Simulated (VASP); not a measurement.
AgI:

```xyz
2
Lattice="0.0000 3.1928 3.1928 3.1928 0.0000 3.1928 3.1928 3.1928 0.0000" Properties=species:S:1:pos:R:3 pbc="T T T"
I     4.7891    4.7891    4.7891
Ag    0.0000    0.0000    0.0000
```

Base run:

* Program: VASP 6.6.1
* Functional: PBEsol
* Potentials or basis: VASP PAW PBE potentials, release 64 (I, Ag)
* Cutoff: 500 eV
* k mesh: 7 × 7 × 7
* Occupations: fermi-dirac, width 0.05 eV
* Spin: no spin polarisation

Its results: band gap on the k mesh 1.20 eV; pressure 1.1 GPa.

**Question.** The run is repeated on the same cell with these changes: functional from PBEsol to LDA; potentials or basis from VASP PAW PBE potentials, release 64 (I, Ag) to VASP PAW LDA potentials, release 64 (I, Ag). What comes out?

**Answer.** Band gap on the k mesh 1.09 eV; pressure -0.7 GPa.

Caveats: spin-orbit coupling is left out, which moves the levels of the heavy elements; the PAW data sets were made with another functional, which shifts forces and pressure a little (at least some runs).

Wall times with 2 atoms in the input: PBEsol single point, 34 s; LDA single point, 39 s. They ran on one MPI rank of Intel Xeon 8259CL. Launch command: `mpirun -np 1 vasp_std > vasp.out`. The times give a sense of scale, and aren't a controlled comparison. The hosts were shared with other jobs, which can slow a run.
